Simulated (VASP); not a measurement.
A run of VASP 6.6.1:

File INCAR:

```
SYSTEM = SrTe
  PREC = Accurate
  ENCUT = 500
  EDIFF = 1E-6
  ISMEAR = 0
  SIGMA = 0.1
  LREAL = .False.
  LASPH = .True.
  NELM = 120
  ALGO = Normal
  ISIF = 2
  LWAVE = .False.
  LCHARG = .False.
  GGA = CA
  NBANDS = 15
  GGA_COMPAT = .False.
```

KPOINTS

```
regular mesh
0
Gamma
  4 4 4
  0 0 0
```

The input POSCAR:

```
SrTe
1.0
    4.0879160000      0.0000000000      0.0000000000
    0.0000000000      4.0879160000      0.0000000000
    0.0000000000      0.0000000000      4.0879160000
Sr Te
1 1
Direct
    0.0000000000      0.0000000000      0.0000000000
    0.5000000000      0.5000000000      0.5000000000
```

Potentials or basis: VASP PAW LDA potentials, release 64 (Sr_sv, Te).

Launch:

```console
$ cat potpaw_LDA.64/Sr_sv/POTCAR potpaw_LDA.64/Te/POTCAR > POTCAR
$ mpirun -np 1 vasp_std > vasp.out
```

Hardware: 1 thread of Intel(R) Xeon(R) Platinum 8488C (Sapphire Rapids), on a shared host.

Question: Estimate the wall time of this run.

Answer: Wall time 11 s on 1 thread of Intel(R) Xeon(R) Platinum 8488C (Sapphire Rapids) (shared host), peak memory 0.14 GiB. Counts: scf iterations 13, k points 10.
